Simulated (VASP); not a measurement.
The system is B3As5.

```
B As
1.0
     3.44299    0.03257   -0.00403
    -1.69329    3.04744   -0.03636
    -0.01444   -0.15882   12.33990
B As
3 5
Direct
  0.99051 0.99653 0.46472
  0.31457 0.66204 0.03999
  0.69734 0.30253 0.26850
  0.72394 0.35121 0.42705
  0.97408 0.98798 0.96937
  0.32001 0.69180 0.20101
  0.96184 0.97814 0.64337
  0.35104 0.69643 0.76750
```

```yaml
Program: VASP 6.6.1
Task: relaxation of cell and atoms
Functional: PBE
Potentials_or_basis: VASP PAW PBE potentials, release 64 (B, As)
Cutoff: 600 eV
k_mesh: 6 × 6 × 2
Occupations: gaussian, width 0.2 eV
Spin: no spin polarisation
```

At the start: pressure 0.8 GPa; volume 16.27 Å³/atom.

Question: Where does the relaxation end?

Answer: Over 20 steps the energy falls by 172.0 meV/atom and the volume is 16.07 Å³/atom (-1.2 %); space group P1 (No. 1, to 0.1 Å) before, P3m1 (No. 156, to 0.1 Å).

The path:
| step | energy change (eV) | largest force (eV/Å) | pressure (GPa) | volume (Å³) |
| --- | --- | --- | --- | --- |
| 1 | 0.0000 | 3.5745 | 0.81 | 130.13 |
| 2 | -1.0581 | 1.5955 | -1.75 | 131.62 |
| 3 | -1.0583 | 1.5959 | -1.75 | 131.64 |
| 4 | -1.2829 | 1.0431 | 0.76 | 128.66 |
| 5 | -1.3102 | 0.8017 | -0.02 | 129.36 |
| 6 | -1.3546 | 0.2460 | -0.08 | 129.25 |
| 7 | -1.3547 | 0.2043 | -0.08 | 129.25 |
| 8 | -1.3607 | 0.1190 | 0.02 | 129.09 |
| 9 | -1.3616 | 0.1368 | 0.09 | 128.99 |
| 10 | -1.3661 | 0.1251 | -0.04 | 129.04 |
| 11 | -1.3672 | 0.1683 | -0.13 | 129.08 |
| 12 | -1.3704 | 0.0831 | -0.01 | 128.83 |
| 13 | -1.3718 | 0.1211 | 0.12 | 128.56 |
| 14 | -1.3744 | 0.0727 | -0.06 | 128.65 |
| 15 | -1.3747 | 0.0869 | -0.13 | 128.69 |
| 16 | -1.3755 | 0.0574 | 0.15 | 128.37 |
| 17 | -1.3755 | 0.0454 | 0.10 | 128.43 |
| 18 | -1.3759 | 0.0292 | -0.01 | 128.57 |
| 19 | -1.3759 | 0.0298 | -0.01 | 128.57 |
| 20 | -1.3761 | 0.0199 | -0.01 | 128.59 |

Final structure:
```cif
data_structure
_symmetry_space_group_name_H-M 'P 1'
_symmetry_Int_Tables_number 1
_cell_length_a 3.4634
_cell_length_b 3.4626
_cell_length_c 12.3800
_cell_angle_alpha 90.092
_cell_angle_beta 90.015
_cell_angle_gamma 119.987
_cell_volume 128.59
loop_
_atom_site_label
_atom_site_type_symbol
_atom_site_fract_x
_atom_site_fract_y
_atom_site_fract_z
_atom_site_occupancy
B1 B 0.00215 0.00074 0.47927 1
B2 B 0.33059 0.66270 0.03112 1
B3 B 0.66611 0.33173 0.25535 1
As1 As 0.66828 0.33350 0.42470 1
As2 As 0.99676 0.99567 0.97471 1
As3 As 0.33227 0.66462 0.20030 1
As4 As 0.00156 0.00469 0.64900 1
As5 As 0.33562 0.67303 0.76705 1
```

Time and hardware: the PBE cell relaxation behind this (8 atoms in its input) needed 29 min (wall time) on one MPI rank of virtual AMD Turin. Command: `mpirun -np 1 vasp_std > vasp.out`. The host was shared with other jobs.
